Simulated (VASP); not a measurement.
# CoSi (P2_13) in VASP: a series of runs

Runs on CoSi. Level: PBE. Tasks: single point.

Everything below comes from runs of VASP 6.6.1. Logs are shortened: lines on timing, memory, paths and dates and some standing lists are left out, and cuts for length are marked.

## 1. The cell of the first run

Symmetry: P2_13, No. 198, cubic system. Conventional cell: a = 4.431 Å, b = 4.431 Å, c = 4.431 Å, α = 90.00°, β = 90.00°, γ = 90.00°. Co (site symmetry 3) has 7 Si at 2.36 to 2.39 Å and 6 Co at 2.74 Å within 3.1 Å. Si (site symmetry 3) has 7 Co at 2.36 to 2.39 Å and 6 Si at 2.74 Å within 3.1 Å.

## 2. Single point, PBE (atoms displaced along a vibrational mode)

File INCAR:

```
ALGO = Normal
EDIFF = 1E-6
ENCUT = 520
GGA = PE
ISIF = 2
ISMEAR = 0
LASPH = T
LCHARG = F
LREAL = F
LWAVE = F
NBANDS = 36
NELM = 100
PREC = Accurate
SIGMA = 0.15
```

File KPOINTS:

```
k-points
0
Gamma
  10 10 10
```

File POSCAR:

```
CoSi
1.0
    4.4308490675      0.0000000000      0.0000000000
    0.0000000000      4.4308490675      0.0000000000
    0.0000000000      0.0000000000      4.4308490675
Co Si
4 4
Direct
    0.1528370562      0.1528370562      0.1528370562
    0.3471629438      0.8471629438      0.6528370562
    0.6528370562      0.3471629438      0.8471629438
    0.8471629438      0.6528370562      0.3471629438
    0.8438205509      0.8438205509      0.8438205509
    0.6561794491      0.1561794491      0.3438205509
    0.3438205509      0.6561794491      0.1561794491
    0.1561794491      0.3438205509      0.6561794491
```

Potentials or basis: VASP PAW PBE potentials, release 64 (Co, Si).

Started as:

```console
> cat potpaw_PBE.64/Co/POTCAR potpaw_PBE.64/Si/POTCAR > POTCAR
> mpirun -np 1 vasp_std > vasp.out
```

OUTCAR:

```text
EDIFF = 1E-6
   ENCUT = 520
   GGA = PE
   ISIF = 2
   ISMEAR = 0
   LASPH = T
   LREAL = F
   NELM = 100
   PREC = Accurate

 ion  position               nearest neighbor table
   1  0.153  0.153  0.153-   6 2.36   7 2.36   8 2.36   5 2.37   7 2.39   8 2.39   6 2.39   3 2.74
                             4 2.74   2 2.74   2 2.74   4 2.74   3 2.74
   2  0.347  0.847  0.653-   5 2.36   7 2.36   8 2.36   6 2.37   7 2.39   8 2.39   5 2.39   1 2.74
                             1 2.74   3 2.74   3 2.74   4 2.74   4 2.74
   3  0.653  0.347  0.847-   5 2.36   6 2.36   8 2.36   7 2.37   8 2.39   6 2.39   5 2.39   1 2.74
                             4 2.74   2 2.74   2 2.74   4 2.74   1 2.74
   4  0.847  0.653  0.347-   5 2.36   6 2.36   7 2.36   8 2.37   6 2.39   5 2.39   7 2.39   1 2.74
                             3 2.74   2 2.74   1 2.74   2 2.74   3 2.74
   5  0.844  0.844  0.844-   2 2.36   3 2.36   4 2.36   1 2.37   3 2.39   4 2.39   2 2.39   6 2.74
                             7 2.74   8 2.74   6 2.74   8 2.74   7 2.74
   6  0.656  0.156  0.344-   1 2.36   3 2.36   4 2.36   2 2.37   3 2.39   4 2.39   1 2.39   8 2.74
                             5 2.74   5 2.74   7 2.74   7 2.74   8 2.74
   7  0.344  0.656  0.156-   1 2.36   2 2.36   4 2.36   3 2.37   4 2.39   2 2.39   1 2.39   8 2.74
                             5 2.74   8 2.74   6 2.74   6 2.74   5 2.74
   8  0.156  0.344  0.656-   1 2.36   2 2.36   3 2.36   4 2.37   2 2.39   1 2.39   3 2.39   7 2.74
                             5 2.74   7 2.74   5 2.74   6 2.74   6 2.74

  LATTYP: Found a simple cubic cell.
 ALAT       =     4.4308490675

  Lattice vectors:

 A1 = (   4.4308490675,   0.0000000000,   0.0000000000)
 A2 = (   0.0000000000,   4.4308490675,   0.0000000000)
 A3 = (   0.0000000000,   0.0000000000,   4.4308490675)

Analysis of symmetry for initial positions (statically):
=====================================================================
 Subroutine PRICEL returns:
 Original cell was already a primitive cell.

 Routine SETGRP: Setting up the symmetry group for a
 simple cubic supercell.

 Subroutine GETGRP returns: Found 12 space group operations
 (whereof  3 operations were pure point group operations)
 out of a pool of 48 trial point group operations.

The static configuration has the point symmetry C_3 .
 The point group associated with its full space group is T   .

Analysis of symmetry for dynamics (positions and initial velocities):
=====================================================================
 Subroutine PRICEL returns:
 Original cell was already a primitive cell.

 Routine SETGRP: Setting up the symmetry group for a
 simple cubic supercell.

 Subroutine GETGRP returns: Found 12 space group operations
 (whereof  3 operations were pure point group operations)
[... 127 lines left out ...]
   NUPDOWN=      -1.0000    fix difference up-down
   EMIN   =  10.00;   EMAX   =-10.00  energy-range for DOS
   EFERMI =   0.00;   METHOD = LEGACY
   ISMEAR =     0;   SIGMA  =   0.15  broadening in eV -4-tet -1-fermi 0-gaus
   EFERMI_NEDOS =   21; number of points for ismear=-14 and -15
   IALGO  =     38    algorithm
   IMIX   =      4    mixing-type and parameters
     AMIX     =   0.40;   BMIX     =  1.00
     AMIX_MAG =   1.60;   BMIX_MAG =  1.00
  volume/ion in A,a.u.               =      10.87        73.38
  Fermi-wavevector in a.u.,A,eV,Ry     =   1.379079  2.606080 25.876342  1.901858
  Thomas-Fermi vector in A             =   2.504081
   LORBIT       =      0    0 simple, 1 ext, 2 COOP (PROOUT), +10 PAW based schemes
   GGA     = PE    functional components
   LHFCALC =     F    Hartree Fock is set to
   AEXX    =    0.0000 exact exchange contribution
   IVDW    =     0    specifies the selected vdW correction
   LEPSILON=     F    determine dielectric tensor
   LRPA    =     F    only Hartree local field effects (RPA)
 non-spin polarized calculation
 Gauss-broadening in eV      SIGMA  =   0.15
  energy-cutoff  :      520.00
  volume of cell :       86.99
 maximum number of plane-waves:      2367
 NGX is ok and might be reduce to    36
   NGX = 17   NGY = 17   NGZ = 17

 number of electron      51.9999999 magnetization

 Free energy of the ion-electron system (eV)
  ---------------------------------------------------
  ext. energy  EPLUGINS =         0.00000000
  ---------------------------------------------------
  free energy    TOTEN  =       -54.69914176 eV

  energy without entropy =      -54.68232884  energy(sigma->0) =      -54.69073530

 E-fermi :  12.0883     XC(G=0): -12.8687

 val. band max:       12.0528358437   @ k =   0.0000   0.0000   0.0000
 cond. band min:      12.1008863798   @ k =   0.5000   0.4000   0.4000
 fundamental gap:      0.0480505361
 Fermi energy:        12.0882531921

 k-point     1 :       0.0000    0.0000    0.0000
  band No.  band energies     occupation
      1      -1.5675      2.00000
      2       3.9145      2.00000
      3       3.9145      2.00000
      4       3.9145      2.00000
      5       6.6057      2.00000
      6       6.6057      2.00000
[... 925 lines left out ...]
     35      16.6291      0.00000
     36      18.0555      0.00000

 [... further k-points ...]

------------------------ aborting loop because EDIFF is reached ----------------------------------------

  FORCE on cell =-STRESS in cart. coord.  units (eV):
  Direction    XX          YY          ZZ          XY          YZ          ZX
  --------------------------------------------------------------------------------------
  -------------------------------------------------------------------------------------
  Total       -0.3117462     -0.3117462     -0.3117462      0.0000000      0.0000000      0.0000000
  in kB       -5.7418364     -5.7418364     -5.7418364      0.0000000      0.0000000      0.0000000
  external PRESSURE =      -5.7418364 kB  Pullay stress =       0.0000000 kB

 VOLUME and BASIS-vectors are now :
 -----------------------------------------------------------------------------
  energy-cutoff  :      520.00
  volume of cell :       86.99
      direct lattice vectors                 reciprocal lattice vectors
     4.430849067  0.000000000  0.000000000     0.225690378  0.000000000  0.000000000
     0.000000000  4.430849067  0.000000000     0.000000000  0.225690378  0.000000000
     0.000000000  0.000000000  4.430849067     0.000000000  0.000000000  0.225690378

 POSITION                                       TOTAL-FORCE (eV/Angst)
 -----------------------------------------------------------------------------------
      0.67720      0.67720      0.67720        -0.279965     -0.279965     -0.279965
      1.53823      3.75365      2.89262         0.279965      0.279965     -0.279965
      2.89262      1.53823      3.75365        -0.279965      0.279965      0.279965
      3.75365      2.89262      1.53823         0.279965     -0.279965      0.279965
      3.73884      3.73884      3.73884        -0.028506     -0.028506     -0.028506
      2.90743      0.69201      1.52342         0.028506      0.028506     -0.028506
      1.52342      2.90743      0.69201        -0.028506      0.028506      0.028506
      0.69201      1.52342      2.90743         0.028506     -0.028506      0.028506
 -----------------------------------------------------------------------------------
    total drift:                               -0.000000     -0.000000     -0.000000

  FREE ENERGIE OF THE ION-ELECTRON SYSTEM (eV)
  ---------------------------------------------------
  free  energy   TOTEN  =       -54.6991417587 eV

  energy  without entropy=      -54.6823288356  energy(sigma->0) =      -54.69073530
```

stdout:

```text
POSCAR found type information on POSCAR CoSi
 POSCAR found :  2 types and       8 ions
 scaLAPACK will be used
 LDA part: xc-table for (Slater+PW92), standard interpolation
 POSCAR, INCAR and KPOINTS ok, starting setup
 FFT: planning ... GRIDC
 FFT: planning ... GRID_SOFT
 FFT: planning ... GRID
 WAVECAR not read
 entering main loop
```

Run time: 3 min. Hardware: 1 thread of Intel Xeon Platinum 8124M at 3.00GHz (Skylake/Cascade Lake), shared host; peak memory 0.32 GiB.

Results:

| Quantity | Value |
| --- | --- |
| Free energy | -54.6991 eV |
| Pressure | -0.6 GPa |
| Largest force | 0.485 eV/Å |
| Band gap on the k mesh | zero (bands 26 and 27 overlap by 0.22 eV) |

Forces in eV/Å, atoms in the order of the input:
```
Co  -0.280 -0.280 -0.280
Co   0.280  0.280 -0.280
Co  -0.280  0.280  0.280
Co   0.280 -0.280  0.280
Si  -0.029 -0.029 -0.029
Si   0.029  0.029 -0.029
Si  -0.029  0.029  0.029
Si   0.029 -0.029  0.029
```

Caveat: the cell differs from its parent crystal (atoms displaced along a vibrational mode); the run has no spin polarisation. Spin polarisation is off, so any magnetic state and its effect on volume and gap are missing.

## 3. Single point, PBE (atoms displaced along a vibrational mode)

File INCAR:

```
PREC = Accurate
ENCUT = 520
EDIFF = 1E-7
ISMEAR = 0
SIGMA = 0.15
LREAL = False
LASPH = True
NELM = 60
ALGO = Normal
ISIF = 2
LWAVE = False
LCHARG = False
GGA = PE
NBANDS = 36
```

File KPOINTS:

```
regular mesh
0
Gamma
  10 10 10
```

File POSCAR:

```
CoSi
1.0
    4.4308490675      0.0000000000      0.0000000000
    0.0000000000      4.4308490675      0.0000000000
    0.0000000000      0.0000000000      4.4308490675
Co Si
4 4
Direct
    0.1411098402      0.1411098402      0.1411098402
    0.3588901598      0.8588901598      0.6411098402
    0.6411098402      0.3588901598      0.8588901598
    0.8588901598      0.6411098402      0.3588901598
    0.8428292902      0.8428292902      0.8428292902
    0.6571707098      0.1571707098      0.3428292902
    0.3428292902      0.6571707098      0.1571707098
    0.1571707098      0.3428292902      0.6571707098
```

Potentials or basis: VASP PAW PBE potentials, release 64 (Co, Si).

Started as:

```console
> cat potpaw_PBE.64/Co/POTCAR potpaw_PBE.64/Si/POTCAR > POTCAR
> mpirun -np 1 vasp_std > vasp.out
```

Run time: 3.1 min. Hardware: 1 thread of Intel Xeon Platinum 8124M at 3.00GHz (Skylake/Cascade Lake), shared host; peak memory 0.33 GiB.

It converged, with:

```
Free energy            : -54.7427 eV
Pressure               : 0.5 GPa
Largest force          : 0.223 eV/Å
Band gap on the k mesh : zero (bands 26 and 27 overlap by 0.21 eV)
```

Forces in eV/Å, atoms in the order of the input:
```
Co   0.129  0.129  0.129
Co  -0.129 -0.129  0.129
Co   0.129 -0.129 -0.129
Co  -0.129  0.129 -0.129
Si   0.001  0.001  0.001
Si  -0.001 -0.001  0.001
Si   0.001 -0.001 -0.001
Si  -0.001  0.001 -0.001
```

Levels at points of the mesh, in eV from the Fermi level:
| k point | band 23 | band 24 | band 25 | band 26 | band 27 | band 28 | band 29 | band 30 |
| --- | --- | --- | --- | --- | --- | --- | --- | --- |
| (0.00, 0.00, 0.00) | -0.82 | -0.82 | -0.05 | -0.05 | -0.05 | 2.44 | 2.44 | 2.44 |
| (0.50, 0.00, 0.00) | -0.71 | -0.71 | -0.52 | -0.52 | 0.95 | 0.95 | 1.43 | 1.43 |
| (0.50, 0.50, 0.00) | -1.06 | -1.06 | -0.07 | -0.07 | 0.53 | 0.53 | 1.96 | 1.96 |
| (0.50, 0.50, 0.50) | -1.27 | -1.27 | -0.26 | -0.26 | -0.26 | -0.26 | 5.33 | 5.33 |

Caveat: the cell differs from its parent crystal (atoms displaced along a vibrational mode); the run has no spin polarisation.

## 4. Single point, PBE (atoms displaced along a vibrational mode)

INCAR: that of step 3 with these lines changed.

```diff
@@ -2,3 +2,3 @@
 ENCUT = 520
-EDIFF = 1E-7
+EDIFF = 1E-6
 ISMEAR = 0
```

File KPOINTS:

```
Automatic mesh
0
Gamma
  10 10 10
```

File POSCAR:

```
CoSi
1.0
    4.4308490675      0.0000000000      0.0000000000
    0.0000000000      4.4308490675      0.0000000000
    0.0000000000      0.0000000000      4.4308490675
Co Si
4 4
Direct
    0.1587006642      0.1587006642      0.1587006642
    0.3412993358      0.8412993358      0.6587006642
    0.6587006642      0.3412993358      0.8412993358
    0.8412993358      0.6587006642      0.3412993358
    0.8443161812      0.8443161812      0.8443161812
    0.6556838188      0.1556838188      0.3443161812
    0.3443161812      0.6556838188      0.1556838188
    0.1556838188      0.3443161812      0.6556838188
```

Started as:

```console
> cat potpaw_PBE.64/Co/POTCAR potpaw_PBE.64/Si/POTCAR > POTCAR
> mpirun -np 1 vasp_std > vasp.out
```

Run time: 3 min. Hardware: 1 thread of Intel Xeon Platinum 8124M at 3.00GHz (Skylake/Cascade Lake), shared host; peak memory 0.32 GiB.

The run converged. Its results:

```yaml
Free_energy: -54.5735 eV
Pressure: -0.2 GPa
Largest_force: 0.907 eV/Å
Band_gap_on_the_k_mesh: zero (bands 26 and 27 overlap by 0.23 eV)
```

Forces on the atoms (eV/Å):
```
Co  -0.523 -0.523 -0.523
Co   0.523  0.523 -0.523
Co  -0.523  0.523  0.523
Co   0.523 -0.523  0.523
Si  -0.074 -0.074 -0.074
Si   0.074  0.074 -0.074
Si  -0.074  0.074  0.074
Si   0.074 -0.074  0.074
```

Levels at points of the mesh, in eV from the Fermi level:
```csv
k point,band 22,band 23,band 24,band 25,band 26,band 27,band 28,band 29,band 30,band 31
"(0.00, 0.00, 0.00)",-0.93,-0.80,-0.80,-0.03,-0.03,-0.03,2.52,2.52,2.52,2.79
"(0.50, 0.00, 0.00)",-1.05,-0.62,-0.62,-0.50,-0.50,1.02,1.02,1.55,1.55,4.03
"(0.50, 0.50, 0.00)",-1.36,-0.94,-0.94,-0.06,-0.06,0.62,0.62,2.03,2.03,2.55
"(0.50, 0.50, 0.50)",-1.23,-1.23,-1.23,-0.26,-0.26,-0.26,-0.26,5.55,5.55,5.55
```

Caveat: the cell differs from its parent crystal (atoms displaced along a vibrational mode); the run has no spin polarisation. Spin polarisation is off, so any magnetic state and its effect on volume and gap are missing.

## 5. The runs side by side

| cell | gap on the mesh (eV) | pressure (GPa) | largest force (eV/Å) |
| --- | --- | --- | --- |
| as given, atomic positions A | none | -0.6 | 0.48 |
| as given, atomic positions B | none | 0.5 | 0.22 |
| as given, atomic positions C | none | -0.2 | 0.91 |

Alike in all rows: task single point; level PBE; potentials or basis VASP PAW PBE potentials, release 64 (Co, Si); no spin polarisation; k mesh 10 × 10 × 10; cutoff (eV) 520; smearing gaussian 0.15 eV.

Caveats: the run has no spin polarisation.

Total energies depend on the potentials used, so only differences within one code and one set of settings carry meaning.
